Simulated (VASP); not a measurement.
The system is Ga3Sb.

```
Ga Sb
1.0
     5.08382    0.00000    0.00000
    -2.54191    4.40272    0.00000
     0.00000    0.00000    5.73158
Ga Sb
3 1
Direct
  0.00000 0.00000 0.50000
  0.33333 0.66667 0.00000
  0.66667 0.33333 0.00000
  0.00000 0.00000 0.00000
```

| Property | Result |
| --- | --- |
| Program | VASP 6.6.1 |
| Task | relaxation of cell and atoms |
| Functional | PBE |
| Potentials or basis | VASP PAW PBE potentials, release 64 (Ga_d, Sb) |
| Cutoff | 500 eV |
| k mesh | 12 × 12 × 8 |
| Occupations | gaussian, width 0.1 eV |
| Spin | no spin polarisation |

At the start: pressure 0.6 GPa; volume 32.07 Å³/atom.

Task: How do energy, volume and symmetry change on relaxing?

Result: Over 5 steps the energy falls by 7.0 meV/atom and the volume is 32.54 Å³/atom (+1.5 %); space group P6/mmm (No. 191, to 0.1 Å) before and after.

Step by step:
```csv
step,energy change (eV),largest force (eV/Å),pressure (GPa),volume (Å³)
1,0.0000,0.0000,0.64,128.29
2,-0.0232,0.0000,-0.06,130.65
3,-0.0257,0.0000,-0.28,131.70
4,-0.0278,0.0000,-0.11,130.66
5,-0.0281,0.0000,-0.01,130.15
```

Final structure:
```yaml
crystal:
  lattice:
    - [5.17812, 0.00000, 0.00000]
    - [-2.58906, 4.48438, 0.00000]
    - [0.00000, 0.00000, 5.60503]
  atoms:
    - { symbol: Ga, position: [0.00000, 0.00000, 0.50000] }
    - { symbol: Ga, position: [0.33333, 0.66667, 0.00000] }
    - { symbol: Ga, position: [0.66667, 0.33333, 0.00000] }
    - { symbol: Sb, position: [0.00000, 0.00000, 0.00000] }
```

Timing: the PBE cell relaxation behind this (4 atoms in its input) took 27 min on one MPI rank of virtual AMD Turin. Launch command: `mpirun -np 1 vasp_std > vasp.out`. The host was shared with other jobs.
